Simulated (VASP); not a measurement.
Wanted: the native input for a VASP 6.6.1 run.

| Item | Value |
| --- | --- |
| Task | single point |
| Functional | PBE |
| Dispersion | D3(BJ) |
| Potentials or basis | VASP PAW PBE potentials, release 64 (Pt, S) |
| Cutoff | 400 eV |
| k mesh | 6 × 4 × 1 |
| Occupations | fermi-dirac, width 0.15 eV |
| Spin | no spin polarisation |
| Dipole correction | yes |
| Further INCAR settings | ALGO = Normal; EDIFF = 1e-06; NBANDS = 31; NELMDL = -8 |

The structure of PtS2 lies in POSCAR:

```
PtS2
1.0
    3.5431999994      0.0000000000      0.0000000000
    0.0000000000      5.0388000000      0.0000000000
    0.0000000000      0.0000000000     11.1141686944
Pt S
2 4
Direct
    0.0000000000      0.0000000000      0.2699257212
    0.4999999998      0.0000000000      0.5460148552
    0.5000000049      0.2270000000      0.3619554316
    0.9999999949      0.7730000000      0.4539851448
    0.0000000048      0.2270000000      0.6380445656
    0.4999999947      0.7730000000      0.7300742788
```

The input as run:

INCAR

```
PREC = Accurate
ENCUT = 400
EDIFF = 1E-6
ISMEAR = -1
SIGMA = 0.15
LREAL = False
LASPH = True
NELM = 120
ALGO = Normal
ISIF = 2
LWAVE = False
LCHARG = False
LDIPOL = True
IDIPOL = 3
DIPOL = 0.5 0.5 0.500
GGA = PE
IVDW = 12
NBANDS = 31
GGA_COMPAT = False
NELMDL = -8
```

KPOINTS

```
regular mesh
0
Gamma
  6 4 1
```

Potentials or basis: VASP PAW PBE potentials, release 64 (Pt, S).

Command:

```bash
$ cat potpaw_PBE.64/Pt/POTCAR potpaw_PBE.64/S/POTCAR > POTCAR
$ mpirun -np 1 vasp_std > vasp.out
```

It gave:

The largest force is 1.784 eV/Å. The band gap on the k mesh is zero (bands 22 and 23 overlap by 0.84 eV) and the dispersion energy per atom is -0.281 eV.

Caveat: three body term missing; spin-orbit coupling is left out, which moves the levels of the heavy elements.

Wall time 71 s on 1 thread of Intel(R) Xeon(R) Processor (Emerald Rapids), on a shared host, peak memory 0.25 GiB.
